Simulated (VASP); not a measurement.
SmTa3Cl2, 6 atoms in the cell. Symmetry: P3m1, No. 156, trigonal system. The conventional cell has a = 4.788 Å, b = 4.788 Å, c = 6.629 Å, α = 90.00°, β = 90.00°, γ = 120.00°. Sm (site symmetry 3m) has 6 Cl at 2.76 to 2.92 Å and 5 Ta at 3.07 to 3.70 Å within 3.7 Å. Within 3.2 Å of Ta (site symmetry 3m) lie 1 Cl at 2.42 Å and 6 Ta at 2.83 to 2.87 Å. Within 3.2 Å of Ta (site symmetry 3m) lie 1 Cl at 2.46 Å and 6 Ta at 2.77 to 2.87 Å. Within 3.6 Å of Ta (site symmetry 3m) lie 6 Ta at 2.77 to 2.83 Å and 2 Sm at 3.07 to 3.56 Å. Within 3.2 Å of Cl (site symmetry 3m) lie 1 Ta at 2.42 Å and 3 Sm at 2.76 Å and 3 Cl at 2.94 Å. Cl (site symmetry 3m) has 1 Ta at 2.46 Å and 3 Sm at 2.92 Å and 3 Cl at 2.94 Å within 3.2 Å. 

- Program: VASP 6.6.1
- Task: relaxation of shape and atoms at fixed volume
- Functional: PBE
- Potentials or basis: VASP PAW PBE potentials, release 64 (Sm_3, Ta_pv, Cl), 4f in core
- Cutoff: 500 eV
- k mesh: 6 × 6 × 6
- Occupations: gaussian, width 0.1 eV
- Spin: no spin polarisation
- Dipole correction: no
- Further INCAR settings: ALGO = Normal; EDIFF = 1e-07; IBRION = 2; EDIFFG = -0.01; NSW = 50; ISIF = 4

Potentials or basis: VASP PAW PBE potentials, release 64 (Sm_3, Ta_pv, Cl), 4f in core.

Command:

```bash
$ cat potpaw_PBE.64/Sm_3/POTCAR potpaw_PBE.64/Ta_pv/POTCAR potpaw_PBE.64/Cl/POTCAR > POTCAR
$ mpirun -np 1 vasp_std > vasp.out
```

Hardware: 1 thread of Intel(R) Xeon(R) Platinum 8259CL CPU @ 2.50GHz (Skylake/Cascade Lake) (shared host).

Problem. Estimate the wall time of this run.

Solution. It took 19 min on 1 thread of Intel(R) Xeon(R) Platinum 8259CL CPU @ 2.50GHz (Skylake/Cascade Lake), on a shared host, peak memory 0.33 GiB. Counts: scf iterations 118, k points 34, ion steps 14.
